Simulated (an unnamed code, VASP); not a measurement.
# LiNbO3 in VASP and in the unnamed code

```
Li Nb O
1.0
     5.18990    2.99639    9.34445
    -5.18990    2.99639    9.34445
     0.00000   -5.99278    9.34445
Li Nb O
16 16 48
Cartesian
  0.0000 0.0000 10.0690
  0.0000 0.0000 3.0607
  0.0000 -2.9964 14.7412
  0.0000 -2.9964 7.7329
  -2.5950 1.4982 14.7412
  -2.5950 1.4982 7.7329
  -2.5950 -1.4982 19.4134
  -2.5950 -1.4982 12.4051
  2.5950 1.4982 14.7412
  2.5950 1.4982 7.7329
  2.5950 -1.4982 19.4134
  2.5950 -1.4982 12.4051
  0.0000 2.9964 19.4134
  0.0000 2.9964 12.4051
  0.0000 0.0000 24.0857
  0.0000 0.0000 17.0773
  0.0000 0.0000 14.0094
  0.0000 0.0000 7.0011
  0.0000 -2.9964 18.6816
  0.0000 -2.9964 11.6733
  -2.5950 1.4982 18.6816
  -2.5950 1.4982 11.6733
  -2.5950 -1.4982 23.3539
  -2.5950 -1.4982 16.3455
  2.5950 1.4982 18.6816
  2.5950 1.4982 11.6733
  2.5950 -1.4982 23.3539
  2.5950 -1.4982 16.3455
  0.0000 2.9964 23.3539
  0.0000 2.9964 16.3455
  0.0000 0.0000 28.0261
  0.0000 0.0000 21.0177
  -0.9420 -1.2857 8.4583
  -0.6425 1.4587 8.4583
  1.5845 -0.1729 8.4583
  0.6425 -1.5377 6.1222
  1.0105 1.3252 6.1222
  -1.6529 0.2125 6.1222
  -0.9420 -4.2821 13.1306
  -0.6425 -1.5377 13.1306
  1.5845 -3.1693 13.1306
  0.6425 -4.5341 10.7944
  1.0105 -1.6711 10.7944
  -1.6529 -2.7839 10.7944
  -3.5370 0.2125 13.1306
  -3.2374 2.9569 13.1306
  -1.0105 1.3252 13.1306
  -1.9525 -0.0395 10.7944
  -1.5845 2.8234 10.7944
  -4.2479 1.7107 10.7944
  -3.5370 -2.7839 17.8028
  -3.2374 -0.0395 17.8028
  -1.0105 -1.6711 17.8028
  -1.9525 -3.0359 15.4667
  -1.5845 -0.1729 15.4667
  -4.2479 -1.2857 15.4667
  1.6529 0.2125 13.1306
  1.9525 2.9569 13.1306
  4.1794 1.3252 13.1306
  3.2374 -0.0395 10.7944
  3.6054 2.8234 10.7944
  0.9420 1.7107 10.7944
  1.6529 -2.7839 17.8028
  1.9525 -0.0395 17.8028
  4.1794 -1.6711 17.8028
  3.2374 -3.0359 15.4667
  3.6054 -0.1729 15.4667
  0.9420 -1.2857 15.4667
  -0.9420 1.7107 17.8028
  -0.6425 4.4551 17.8028
  1.5845 2.8234 17.8028
  0.6425 1.4587 15.4667
  1.0105 4.3216 15.4667
  -1.6529 3.2089 15.4667
  -0.9420 -1.2857 22.4750
  -0.6425 1.4587 22.4750
  1.5845 -0.1729 22.4750
  0.6425 -1.5377 20.1389
  1.0105 1.3252 20.1389
  -1.6529 0.2125 20.1389
```

Alike in both runs: task single point; functional PBE; k mesh 1 × 1 × 1; no spin polarisation.

|  | VASP | unnamed code |
| --- | --- | --- |
| version | VASP 6.6.1 | unnamed code |
| potentials or method | VASP PAW PBE potentials, release 64 (Li_sv, Nb_sv, O) | plane-wave PAW DFT |
| plane-wave cutoff (eV) | 520 | 420 |
| occupations | gaussian, width 0.01 eV | fixed |
| valence electrons in the cell | 544 | 544 |

|  | VASP | unnamed code | unnamed code less VASP |
| --- | --- | --- | --- |
| rms of the force components (eV/Å) | 0.051 | 0.061 | +0.0093 |

The k mesh is coarse, so the values compare programs but aren't converged. Noted on VASP's run: the cutoff is under 1.25 times that of the potentials, so the pressure is a little rough.

How long it took:

- unnamed code: 4 s of wall time on 8 threads of an Arm Neoverse V2, started by `dft run input.yaml --threads 8 --pin off --max-ram 19783MiB --backend cpu --events-out ev --progress --plain --runs-dir out`.

Each time is that of a single run on a host shared with other jobs, which can slow it. A run may also have computed things that aren't shown. The unnamed code was a development build.
